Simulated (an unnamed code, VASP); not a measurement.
Two plane-wave programs on Ti

The input INCAR:

```
SYSTEM = Ti
PREC = Accurate ; ENCUT = 600
EDIFF = 1E-7 ; ISMEAR = 0
SIGMA = 0.1 ; LREAL = .False.
LASPH = .True. ; NELM = 60
ALGO = Normal ; ISIF = 3
LWAVE = .False. ; LCHARG = .False.
GGA = PE ; IBRION = 2
NSW = 90 ; EDIFFG = -0.02
```

File KPOINTS:

```
regular mesh
0
Gamma
  14 14 14
  0 0 0
```

File POSCAR:

```
Ti
1.0
    0.0000000000      2.0300000000      2.0300000000
    2.0300000000      0.0000000000      2.0300000000
    2.0300000000      2.0300000000      0.0000000000
Ti
1
Direct
    0.0000000000      0.0000000000      0.0000000000
```

Input for the unnamed code:

```yaml
crystal:
  lattice:
    - [0.0, 2.03, 2.03]
    - [2.03, 0.0, 2.03]
    - [2.03, 2.03, 0.0]
  atoms:
    - { symbol: Ti, position: [0.0, 0.0, 0.0] }
basis:
  ecutwfc: 420
kpoints:
  mp_grid: { grid: [14, 14, 14] }
hamiltonian:
  xc: pbe
scf:
  occupations: { method: gaussian, width: 0.1 }
output:
  forces: true
  stress: true
  eigenvalues: true
  write_density: true
  write_potential: true
  elf: true
  volumetric_format: npy
relax:
  adjacent_minimum: "off"
  f_tol: 0.02
  max_steps: 70
  cell: { stress_tol: 0.1 }
```

Alike in both runs: task relaxation of cell and atoms; functional PBE; k mesh 14 × 14 × 14; occupations gaussian, width 0.1 eV; no spin polarisation.

|  | VASP | unnamed code |
| --- | --- | --- |
| version | VASP 6.6.1 | unnamed code |
| potentials or method | VASP PAW PBE potentials, release 64 (Ti_sv) | scalar-relativistic, plane waves, PAW |
| plane-wave cutoff (eV) | 600 | 420 |
| valence electrons in the cell | 12 | 12 |

```tsv
	VASP	unnamed code	unnamed code less VASP
gap on the k mesh at the Fermi level, each at its own relaxed structure (eV)	none	none	-
relaxed volume (Å³/atom)	17.35	17.39	+0.041
relaxed length of the cell vector where the two differ most in proportion (Å)	2.906	2.908	+0.0023
```

A gap of «none» marks a metal or a gap that the smearing closes.

How long it took:

|  | unnamed code | VASP |
| --- | --- | --- |
| wall time | 2.8 s | not given |
| run on | 2 threads | 1 core |
| processor | Arm Neoverse V2 | Intel Xeon 8259CL |
| launch command | `dft run input.yaml --threads 2 --pin off --max-ram 5120MiB --backend cpu --events-out ev --progress --plain --runs-dir out` | `mpirun -np 1 vasp_std > vasp.out` |

Each run was timed once on a shared host, so it is rough. The unnamed code's time covers its whole relaxation, of 5 steps. The unnamed code was a development build. These times show the scale of the cost.
